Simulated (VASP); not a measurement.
Set up this calculation in VASP 6.6.1, as the native input.

- Task: relaxation of cell and atoms
- Functional: PBE
- Potentials or basis: VASP PAW PBE potentials, release 64 (La, Lu, O)
- Cutoff: 800 eV
- k mesh: 4 × 4 × 4
- Occupations: gaussian, width 0.1 eV
- Spin: no spin polarisation
- Dipole correction: no
- Second try: timeout
- Further INCAR settings: ALGO = Normal; EDIFF = 1e-07; IBRION = 2; EDIFFG = -0.04; NSW = 90; ISIF = 3

The structure of La3LuO2 lies in POSCAR:

```
La3LuO2
1.0
    5.1232120800      0.0000000000      0.0000000000
    0.0000000000      5.1232120800      0.0000000000
    0.0000000000      0.0000000000      5.5815791900
La Lu O
3 1 2
Direct
    0.5000000000      0.5000000000      0.5000000000
    0.0000000000      0.5000000000      0.0000000000
    0.5000000000      0.0000000000      0.0000000000
    0.0000000000      0.0000000000      0.0000000000
    0.0000000000      0.0000000000      0.3274903600
    0.0000000000      0.0000000000      0.6725096400
```

The cell was generated, and may not be a known phase.

These files were run (other wordings do the same):

INCAR

```
ALGO = Normal
EDIFF = 1E-7
EDIFFG = -0.04
ENCUT = 800
GGA = PE
GGA_COMPAT = F
IBRION = 2
ISIF = 3
ISMEAR = 0
KPAR = 8
LASPH = T
LCHARG = F
LMAXMIX = 6
LREAL = F
LWAVE = F
NELM = 200
NELMIN = 4
NSW = 90
PREC = Accurate
SIGMA = 0.1
```

KPOINTS

```
k-points
0
Gamma
  4 4 4
```

Potentials or basis: VASP PAW PBE potentials, release 64 (La, Lu, O).

Run with:

```sh
$ cat potpaw_PBE.64/La/POTCAR potpaw_PBE.64/Lu/POTCAR potpaw_PBE.64/O/POTCAR > POTCAR
$ mpirun -np 8 vasp_std > vasp.out
```

Results of the run:

The relaxed volume is 36.37 Å³/atom. The relaxed cell is a = 5.816 Å, b = 5.816 Å, c = 6.453 Å, α = 90.00°, β = 90.00°, γ = 90.00°. The space group after relaxing (to 0.1 Å) is P4/mmm (No. 123), the energy gained by relaxing is 492.2 meV/atom and the ionic steps are 15. The pressure after relaxing is -0.1 GPa and the largest force after relaxing is 0.035 eV/Å. The band gap on the k mesh is zero (bands 35 and 36 overlap by 0.53 eV).

Caveat: the volume moved by over 15 % at a fixed basis, so the end points are rough; spin-orbit coupling is left out, which moves the levels of the heavy elements.

It took 31 min on 8 MPI ranks on Intel(R) Xeon(R) Platinum 8488C (Sapphire Rapids), on a shared host, peak memory 0.59 GiB a rank.
